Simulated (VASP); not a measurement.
A run of VASP 6.6.1 is set up as follows.

Contents of INCAR:

```
PREC = Accurate
ENCUT = 520
EDIFF = 1E-7
ISMEAR = 0
SIGMA = 0.1
LREAL = False
LASPH = True
NELM = 60
ALGO = Normal
ISIF = 2
LWAVE = False
LCHARG = False
NBANDS = 17
```

The input KPOINTS:

```
Automatic mesh
0
Gamma
  6 6 6
```

The input POSCAR:

```
CaPd
1.0
    3.5266000000     -0.0736600000     -0.0607900000
   -0.0736600000      3.5329100000      0.0003500000
   -0.0607900000      0.0003500000      3.4657800000
Ca Pd
1 1
Direct
    0.0114200000      0.9842000000      0.0334400000
    0.5180900000      0.5085300000      0.4908600000
```

Potentials or basis: VASP PAW LDA potentials, release 64 (Ca_sv, Pd).

Run with:

```bash
$ cat potpaw_LDA.64/Ca_sv/POTCAR potpaw_LDA.64/Pd/POTCAR > POTCAR
$ mpirun -np 1 vasp_std > vasp.out
```

(1) What does it give for the band gap on the k mesh?

(2) Predict the pressure.

(3) Predict the largest force.

Results:

(1) zero (bands 10 and 11 overlap by 0.80 eV).

(2) -3.8 GPa.

(3) 0.369 eV/Å.

Caveat: the cell stands under tension.

Timing: the LDA single point behind this (2 atoms in its input) needed 65 s (wall time) on one MPI rank of Intel Xeon Platinum 8259CL (Skylake/Cascade Lake). The host was shared with other jobs, which can slow a run.
